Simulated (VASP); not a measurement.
Wanted: the native input for a VASP 6.6.1 run.

| Property | Result |
| --- | --- |
| Task | relaxation of cell and atoms |
| Functional | r2SCAN |
| Potentials or basis | VASP PAW PBE potentials, release 64 (Li_sv, H_h) |
| Cutoff | 1350 eV |
| k mesh | 10 × 10 × 10 |
| Occupations | gaussian, width 0.01 eV |
| Spin | no spin polarisation |
| Target pressure | 10 GPa |
| Dipole correction | no |
| Further INCAR settings | ALGO = Normal; EDIFF = 1e-07; IBRION = 2; EDIFFG = -0.002; NSW = 100; ISIF = 3 |

Crystal: LiH.

```
Li H
1.0
     2.00233    2.00233    0.00000
    -2.00233    2.00233    0.00000
     0.00000    2.00233    2.00233
Li H
1 1
Direct
  0.00000 0.00000 0.00000
  0.50000 0.50000 0.00000
```

One way to write it, as run:

POSCAR

```
LiH
1.0
    2.0023268344      2.0023268344      0.0000000000
   -2.0023268344      2.0023268344      0.0000000000
    0.0000000000      2.0023268344      2.0023268344
Li H
1 1
Direct
    0.0000000000      0.0000000000      0.0000000000
    0.5000000000      0.5000000000      0.0000000000
```

INCAR.step1

```
ALGO = Normal
EDIFF = 1E-5
EDIFFG = -0.005
ENCUT = 1350
GGA = PE
GGA_COMPAT = False
IBRION = 2
ISIF = 3
ISMEAR = 0
LASPH = True
LCHARG = False
LREAL = False
LWAVE = True
NELM = 120
NELMIN = 4
NSW = 100
PREC = Accurate
SIGMA = 0.01
```

INCAR.step2

```
ALGO = Normal
EDIFF = 1E-7
EDIFFG = -0.002
ENCUT = 1350
GGA_COMPAT = False
IBRION = 2
ISIF = 3
ISMEAR = 0
ISTART = 1
LASPH = True
LCHARG = False
LMIXTAU = True
LREAL = False
LWAVE = False
METAGGA = R2SCAN
NELM = 120
NELMIN = 4
NSW = 100
PREC = Accurate
PSTRESS = 100.0
SIGMA = 0.01
```

KPOINTS

```
k-points
0
Gamma
  10 10 10
```

Potentials or basis: VASP PAW PBE potentials, release 64 (Li_sv, H_h).

Launch:

```console
$ cat potpaw_PBE.64/Li_sv/POTCAR potpaw_PBE.64/H_h/POTCAR > POTCAR
$ cp INCAR.step1 INCAR
$ mpirun -np 1 vasp_std > vasp.out
$ cp INCAR.step2 INCAR
$ mpirun -np 1 vasp_std > vasp.out
```

Results of the run:

The relaxed volume is 6.55 Å³/atom, the relaxed cell is a = 2.646 Å, b = 2.646 Å, c = 2.646 Å, α = 60.00°, β = 60.00°, γ = 90.00° and the space group after relaxing (to 0.1 Å) is Fm-3m (No. 225). The energy change on relaxing (the run minimises the enthalpy) is +40.5 meV/atom and the ionic steps are 5. The pressure after relaxing is 10.0 GPa and the band gap on the k mesh is 3.43 eV.

Caveat: the cell is relaxed towards a set pressure, so the run minimises the enthalpy, not the energy; the volume moved by over 15 % at a fixed basis, so the end points are rough; the PAW data sets were made with another functional, which shifts forces and pressure a little.

Wall time 9.2 min on 1 thread of Intel(R) Xeon(R) Platinum 8175M CPU @ 2.50GHz (Skylake/Cascade Lake), on a shared host, peak memory 0.23 GiB.
